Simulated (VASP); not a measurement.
# Tl (I4/mmm) in VASP: a series of runs, part 2 of 2

VASP 6.6.1. The steps go on from the part before.

### Step 4. Single point, PBEsol (strain +0.0750 x Voigt [1, 1, 0, 0, 0, 0])

Input file INCAR:

```
SYSTEM = Tl
ALGO = Fast
EDIFF = 1E-6
ENCUT = 520
GGA = PS
ISIF = 2
ISMEAR = 0
LASPH = .True.
LCHARG = .False.
LREAL = .False.
LWAVE = .False.
NBANDS = 12
NELM = 100
PREC = Accurate
SIGMA = 0.15
```

Input file KPOINTS:

```
k-points
0
Gamma
  18 18 18
  0 0 0
```

Input file POSCAR:

```
Tl
1.0
   -2.0865750000      2.0865750000      1.9410000000
    2.0865750000     -2.0865750000      1.9410000000
    2.0865750000      2.0865750000     -1.9410000000
Tl
1
Direct
    0.0000000000      0.0000000000      0.0000000000
```

Potentials or basis: VASP PAW PBE potentials, release 64 (Tl_d).

Command:

```
$ cat potpaw_PBE.64/Tl_d/POTCAR > POTCAR
$ mpirun -np 1 vasp_std > vasp.out
```

OUTCAR:

```text
SYSTEM = Tl
   EDIFF = 1E-6
   ENCUT = 520
   GGA = PS
   ISIF = 2
   ISMEAR = 0
   LASPH = .True.
   LREAL = .False.
   NELM = 100
   PREC = Accurate

 ion  position               nearest neighbor table
   1  0.000  0.000  0.000-

  LATTYP: Found a body centered tetragonal cell.
 ALAT       =     4.1731500000
 C/A-ratio  =     0.9302325581

  Lattice vectors:

 A1 = (  -2.0865750000,   2.0865750000,   1.9410000000)
 A2 = (   2.0865750000,  -2.0865750000,   1.9410000000)
 A3 = (   2.0865750000,   2.0865750000,  -1.9410000000)

Analysis of symmetry for initial positions (statically):
=====================================================================
 Subroutine PRICEL returns:
 Original cell was already a primitive cell.

 Routine SETGRP: Setting up the symmetry group for a
 body centered tetragonal supercell.

 Subroutine GETGRP returns: Found 16 space group operations
 (whereof 16 operations were pure point group operations)
 out of a pool of 16 trial point group operations.

The static configuration has the point symmetry D_4h.

Analysis of symmetry for dynamics (positions and initial velocities):
=====================================================================
 Subroutine PRICEL returns:
 Original cell was already a primitive cell.

 Routine SETGRP: Setting up the symmetry group for a
 body centered tetragonal supercell.

 Subroutine GETGRP returns: Found 16 space group operations
 (whereof 16 operations were pure point group operations)
 out of a pool of 16 trial point group operations.

The dynamic configuration has the point symmetry D_4h.

 Subroutine INISYM returns: Found 16 space group operations
 (whereof 16 operations are pure point group operations),
 and found     1 'primitive' translations

----------------------------------------------------------------------------------------

                                     Primitive cell

  volume of cell :      33.8029
[... 113 lines left out ...]
   LHFCALC =     F    Hartree Fock is set to
   AEXX    =    0.0000 exact exchange contribution
   IVDW    =     0    specifies the selected vdW correction
   LEPSILON=     F    determine dielectric tensor
   LRPA    =     F    only Hartree local field effects (RPA)
 non-spin polarized calculation
 RMM-DIIS sequential band-by-band and
 Gauss-broadening in eV      SIGMA  =   0.15
  energy-cutoff  :      520.00
  volume of cell :       33.80
 maximum number of plane-waves:       931
   NGX = 13   NGY = 13   NGZ = 13

 number of electron      12.9999997 magnetization

 Free energy of the ion-electron system (eV)
  ---------------------------------------------------
  ext. energy  EPLUGINS =         0.00000000
  ---------------------------------------------------
  free energy    TOTEN  =        -2.55307688 eV

  energy without entropy =       -2.54786344  energy(sigma->0) =       -2.55047016

 E-fermi :   4.7974     XC(G=0):  -9.5566

 val. band max:        4.7740861658   @ k =  -0.4444  -0.4444   0.2778
 cond. band min:       4.8241463627   @ k =  -0.3889   0.3889   0.2222
 fundamental gap:      0.0500601968
 Fermi energy:         4.7973528118

 k-point     1 :       0.0000    0.0000    0.0000
  band No.  band energies     occupation
      1      -6.6820      2.00000
      2      -6.6145      2.00000
      3      -6.6145      2.00000
      4      -6.3925      2.00000
      5      -6.3283      2.00000
      6      -4.2474      2.00000
      7      13.6712      0.00000
      8      13.6712      0.00000
      9      14.3207      0.00000
     10      16.5742      0.00000
     11      16.5744      0.00000
     12      17.2959      0.00000
[... 331 lines left out ...]
 k-point    24 :      -0.2222    0.0556    0.0000
  band No.  band energies     occupation
      1      -6.6880      2.00000
      2      -6.6084      2.00000
      3      -6.4870      2.00000
      4      -6.3939      2.00000
      5      -6.3541      2.00000
      6      -3.4589      2.00000
      7       9.4588      0.00000
      8      11.4821      0.00000
      9      12.5413      0.00000
     10      14.9319      0.00000
     11      16.1147      0.00000
     12      17.3267      0.00000

 [... further k-points ...]

------------------------ aborting loop because EDIFF is reached ----------------------------------------

  FORCE on cell =-STRESS in cart. coord.  units (eV):
  Direction    XX          YY          ZZ          XY          YZ          ZX
  --------------------------------------------------------------------------------------
  -------------------------------------------------------------------------------------
  Total       -0.8525628     -0.8525628     -0.7721555      0.0000000     -0.0000000      0.0000000
  in kB      -40.4094939    -40.4094939    -36.5983793      0.0000000     -0.0000000      0.0000000
  external PRESSURE =     -39.1391224 kB  Pullay stress =       0.0000000 kB

 VOLUME and BASIS-vectors are now :
 -----------------------------------------------------------------------------
  energy-cutoff  :      520.00
  volume of cell :       33.80
      direct lattice vectors                 reciprocal lattice vectors
    -2.086575000  2.086575000  1.941000000     0.000000000  0.239627140  0.257599176
     2.086575000 -2.086575000  1.941000000     0.239627140  0.000000000  0.257599176
     2.086575000  2.086575000 -1.941000000     0.239627140  0.239627140  0.000000000

 POSITION                                       TOTAL-FORCE (eV/Angst)
 -----------------------------------------------------------------------------------
      0.00000      0.00000      0.00000        -0.000000      0.000000      0.000000
 -----------------------------------------------------------------------------------
    total drift:                               -0.000000     -0.000000     -0.000000

  FREE ENERGIE OF THE ION-ELECTRON SYSTEM (eV)
  ---------------------------------------------------
  free  energy   TOTEN  =        -2.5530768809 eV

  energy  without entropy=       -2.5478634396  energy(sigma->0) =       -2.55047016
```

Wall time 4.7 min (1 thread of Intel Xeon 8259CL, shared host); peak memory 0.31 GiB.

Results:

```yaml
Free_energy: -2.5531 eV
Pressure: -3.9 GPa
Band_gap_on_the_k_mesh: zero (an odd number of electrons rules out a gap without spin polarisation)
```

Levels at points of the mesh, in eV from the Fermi level:
```
           k point  band 2  band 3  band 4  band 5  band 6  band 7  band 8  band 9  band 10  band 11
(0.00, 0.00, 0.00)  -11.41  -11.41  -11.19  -11.13   -9.04    8.87    8.87    9.52    11.78    11.78
(0.50, 0.00, 0.00)  -11.51  -11.18  -11.11  -10.96   -5.00   -2.09    4.87    6.18     8.50     9.87
(0.50, 0.50, 0.00)  -11.50  -11.22  -11.17  -10.97   -5.36   -2.29    5.72    7.30     9.58    10.88
(0.50, 0.50, 0.50)  -11.55  -11.02  -11.02  -11.00   -2.56    1.02    1.02    2.26     5.60     6.45
```

Caveat: the cell differs from its parent crystal (strain +0.0750 x Voigt [1, 1, 0, 0, 0, 0]); the cell stands under tension; the PAW data sets were made with another functional, which shifts forces and pressure a little; spin-orbit coupling is left out, which moves the levels of the heavy elements.

### Step 5. Single point, PBEsol (strain +0.0875 x Voigt [1, 1, 0, 0, 0, 0])

Input file INCAR:

```
SYSTEM = Tl
  PREC = Accurate
  ENCUT = 520
  EDIFF = 1E-6
  ISMEAR = 0
  SIGMA = 0.15
  LREAL = .FALSE.
  LASPH = .TRUE.
  NELM = 80
  ALGO = Fast
  ISIF = 2
  LWAVE = .FALSE.
  LCHARG = .FALSE.
  GGA = PS
  NBANDS = 12
```

Input file KPOINTS:

```
regular mesh
0
G
  18 18 18
  0 0 0
```

Input file POSCAR:

```
Tl
1.0
   -2.1108375000      2.1108375000      1.9410000000
    2.1108375000     -2.1108375000      1.9410000000
    2.1108375000      2.1108375000     -1.9410000000
Tl
1
Direct
    0.0000000000      0.0000000000      0.0000000000
```

Command:

```
$ cat potpaw_PBE.64/Tl_d/POTCAR > POTCAR
$ mpirun -np 1 vasp_std > vasp.out
```

It took 4.7 min on 1 thread of Intel Xeon 8259CL, shared host; peak memory 0.31 GiB.

The run converged. Its results:

```
Free energy            : -2.5326 eV
Pressure               : -4.2 GPa
Band gap on the k mesh : zero (an odd number of electrons rules out a gap without spin polarisation)
```

Stress tensor (GPa, compression positive):
```
-4.32  0.00  0.00
 0.00 -4.32  0.00
 0.00  0.00 -3.87
```

Levels at points of the mesh, in eV from the Fermi level:
| k point | band 3 | band 4 | band 5 | band 6 | band 7 | band 8 | band 9 | band 10 |
| --- | --- | --- | --- | --- | --- | --- | --- | --- |
| (0.00, 0.00, 0.00) | -11.39 | -11.19 | -11.12 | -8.92 | 8.62 | 8.62 | 9.37 | 11.72 |
| (0.50, 0.00, 0.00) | -11.18 | -11.10 | -10.98 | -4.99 | -2.01 | 4.75 | 6.04 | 8.31 |
| (0.50, 0.50, 0.00) | -11.22 | -11.17 | -10.99 | -5.41 | -2.22 | 5.72 | 7.32 | 9.53 |
| (0.50, 0.50, 0.50) | -11.02 | -11.02 | -11.00 | -2.70 | 0.97 | 0.97 | 2.39 | 5.49 |

Caveat: the cell differs from its parent crystal (strain +0.0875 x Voigt [1, 1, 0, 0, 0, 0]); the cell stands under tension; the PAW data sets were made with another functional, which shifts forces and pressure a little; spin-orbit coupling is left out, which moves the levels of the heavy elements.

### Step 6. Single point, PBEsol (strain +0.1000 x Voigt [1, 1, 0, 0, 0, 0])

Input file INCAR:

```
SYSTEM = Tl
PREC = Accurate
ENCUT = 520
EDIFF = 1E-6
ISMEAR = 0
SIGMA = 0.15
LREAL = .FALSE.
LASPH = .TRUE.
NELM = 100
ALGO = Fast
ISIF = 2
LWAVE = .FALSE.
LCHARG = .FALSE.
GGA = PS
NBANDS = 12
```

KPOINTS is that of step 5.

Input file POSCAR:

```
Tl
1.0
   -2.1351000000      2.1351000000      1.9410000000
    2.1351000000     -2.1351000000      1.9410000000
    2.1351000000      2.1351000000     -1.9410000000
Tl
1
Direct
    0.0000000000      0.0000000000      0.0000000000
```

Potentials or basis: VASP PAW PBE potentials, release 64 (Tl_d).

Command:

```
$ cat potpaw_PBE.64/Tl_d/POTCAR > POTCAR
$ mpirun -np 1 vasp_std > vasp.out
```

Wall time 5 min (1 thread of Intel Xeon 8259CL, shared host); peak memory 0.31 GiB.

The run converged. Its results:

| Item | Value |
| --- | --- |
| Free energy | -2.5107 eV |
| Pressure | -4.4 GPa |
| Band gap on the k mesh | zero (an odd number of electrons rules out a gap without spin polarisation) |

Stress tensor (GPa, compression positive):
```
-4.58  0.00  0.00
 0.00 -4.58  0.00
 0.00  0.00 -4.08
```

Levels at points of the mesh, in eV from the Fermi level:
```
           k point  band 3  band 4  band 5  band 6  band 7  band 8  band 9  band 10
(0.00, 0.00, 0.00)  -11.38  -11.20  -11.13   -8.80    8.36    8.36    9.21    11.66
(0.50, 0.00, 0.00)  -11.18  -11.10  -10.99   -4.99   -1.93    4.64    5.90     8.12
(0.50, 0.50, 0.00)  -11.23  -11.18  -11.00   -5.45   -2.17    5.71    7.33     9.48
(0.50, 0.50, 0.50)  -11.04  -11.04  -11.01   -2.83    0.92    0.92    2.50     5.38
```

Caveat: the cell differs from its parent crystal (strain +0.1000 x Voigt [1, 1, 0, 0, 0, 0]); the cell stands under tension; the PAW data sets were made with another functional, which shifts forces and pressure a little; spin-orbit coupling is left out, which moves the levels of the heavy elements.

### Step 7. Overview

```csv
cell,further INCAR settings,gap on the mesh (eV),pressure (GPa)
"a = 3.142 Å, angles 112.4, 112.4, 103.7°, 1 atom",ALGO = Fast; EDIFF = 1e-06; NBANDS = 12,none,11.3
"a = 3.196 Å, angles 111.6, 111.6, 105.2°, 1 atom",ALGO = Fast; EDIFF = 1e-07; NBANDS = 12,none,6.8
"a = 3.532 Å, angles 107.6, 107.6, 113.3°, 1 atom",ALGO = Fast; EDIFF = 1e-06; NBANDS = 12,none,-3.9
"a = 3.561 Å, angles 107.3, 107.3, 113.9°, 1 atom",ALGO = Fast; EDIFF = 1e-06; NBANDS = 12,none,-4.2
"a = 3.590 Å, angles 107.0, 107.0, 114.5°, 1 atom",ALGO = Fast; EDIFF = 1e-06; NBANDS = 12,none,-4.4
```

Alike in all rows: task single point; level PBEsol; potentials or basis VASP PAW PBE potentials, release 64 (Tl_d); no spin polarisation; k mesh 18 × 18 × 18; cutoff (eV) 520; smearing gaussian 0.15 eV.

Caveats: the PAW data sets were made with another functional, which shifts forces and pressure a little; spin-orbit coupling is left out, which moves the levels of the heavy elements; the cell stands under tension (at least some runs); the cell stands under pressure (at least some runs).

Total energies depend on the potentials used, so only differences within one code and one set of settings carry meaning.

The gap in the log of VASP goes by the Fermi energy; the results here count the filled bands.